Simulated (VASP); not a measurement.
Slab: FeIF, a slab with vacuum.

```
Fe F I
1.0
     3.50567    0.00000    0.00000
    -1.75283    3.03600    0.00000
     0.00000    0.00000   29.54743
Fe F I
1 1 1
Direct
  0.33333 0.66667 0.30659
  0.66667 0.33333 0.34790
  0.66667 0.33333 0.25930
```

Base run:

- Program: VASP 6.6.1
- Functional: PBE
- Potentials or basis: VASP PAW PBE potentials, release 64 (Fe, F, I)
- Cutoff: 520 eV
- k mesh: 12 × 12 × 1
- Occupations: gaussian, width 0.01 eV
- Spin: no spin polarisation

Its results: band gap on the k mesh 0.36 eV, indirect (least direct gap 0.42 eV); largest force 0.357 eV/Å.

Q: The run is repeated on the same cell with these changes: functional from PBE to r2SCAN; further incar settings from ALGO = Normal; EDIFF = 1e-07; NBANDS = 18 to ALGO = Normal; EDIFF = 1e-06; NBANDS = 18. What comes out?

A: Band gap on the k mesh 0.85 eV, indirect (least direct gap 0.87 eV); largest force 0.042 eV/Å.

Caveats: spin-orbit coupling is left out, which moves the levels of the heavy elements; the PAW data sets were made with another functional, which shifts forces and pressure a little (some runs).

A k mesh can miss the band edges.

Wall-clock times with 3 atoms in the input: PBE single point, 2 min; r2SCAN single point, 7.1 min. They ran on one MPI rank of Intel Xeon 6975P-C (Granite Rapids). Launch command: `mpirun -np 1 vasp_std > vasp.out`. The times give a sense of scale, and aren't a controlled comparison. The hosts were shared, so the times are rough.
